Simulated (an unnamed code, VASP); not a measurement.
**One calculation of GaSb, two programs**

Contents of INCAR:

```
ALGO = Normal
EDIFF = 1E-6
ENCUT = 520
GGA = CA
ISIF = 2
ISMEAR = 0
LASPH = T
LCHARG = F
LREAL = F
LWAVE = F
NBANDS = 16
NELM = 80
PREC = Accurate
SIGMA = 0.15
```

Contents of KPOINTS:

```
k-points
0
Gamma
  18 18 18
```

Contents of POSCAR:

```
GaSb
1.0
   -1.7158959701      2.5861155005      2.8943064901
    1.7158959701     -2.5861155005      2.8943064901
    1.7158959701      2.5861155005     -2.8943064901
Ga Sb
1 1
Direct
    0.0000000000      0.0000000000      0.0000000000
    0.5000000000      0.5000000000      0.0000000000
```

Input for the unnamed code:

```yaml
crystal:
  lattice:
    - [-1.7158959701, 2.5861155005, 2.8943064901]
    - [1.7158959701, -2.5861155005, 2.8943064901]
    - [1.7158959701, 2.5861155005, -2.8943064901]
  atoms:
    - { symbol: Ga, position: [0.0, 0.0, 0.0] }
    - { symbol: Sb, position: [0.5, 0.5, 0.0] }
basis:
  ecutwfc: 420
kpoints:
  mp_grid: { grid: [18, 18, 18] }
hamiltonian:
  xc: lda
  pseudopotentials: { kind: paw, paw: { folder: soft_1 } }
scf:
  occupations: { method: gaussian, width: 0.15 }
output:
  forces: true
  stress: true
  eigenvalues: true
  write_density: true
  write_potential: true
  elf: true
  volumetric_format: npy
```

Change from the starting cell: volume 25.687 Å^3 an atom, stretch along a over the lengths across it, relative to the relaxed cell 1.0549.

Alike in both runs: task single point; functional LDA; k mesh 18 × 18 × 18; occupations gaussian, width 0.15 eV; no spin polarisation.

```csv
,VASP,unnamed code
version,VASP 6.6.1,unnamed code
potentials or method,"VASP PAW LDA potentials, release 64 (Ga_d, Sb)","scalar-relativistic, plane waves, PAW"
plane-wave cutoff (eV),520,420
valence electrons in the cell,18,28
```

The unnamed code gave:

```
gap on the k mesh at the Fermi level (eV)                     : none
pressure (GPa)                                                : -6.8
traceless stress, the component that is largest in VASP (GPa) : 1.09
```

Q: Estimate VASP's values.

A: gap on the k mesh at the Fermi level (eV): none; pressure (GPa): -6.8; traceless stress, the component that is largest in VASP (GPa): 1.11.

The unnamed code warns that its potentials were made for another functional, while VASP's fit it. LDA's correlation is that of Perdew and Zunger in VASP and of Perdew and Wang (1992) in the unnamed code. A gap of «none» marks a metal or a gap that the smearing closes. VASP's potentials hold 18 valence electrons a cell and the unnamed code's 28, so a difference there can come from the potentials and not from the codes.

Spin-orbit coupling is off throughout.

Time and hardware:

- unnamed code: 53 s of wall time on 2 threads of an Arm Neoverse N1, started by `dft run input.yaml --threads 2 --pin off --max-ram 4096MiB --backend cpu --events-out ev --progress --plain --runs-dir out`.

Each run was timed once on a host shared with other jobs, which can slow it. A run may also have computed things that aren't shown. The unnamed code was a development build. These times show the scale of the cost.
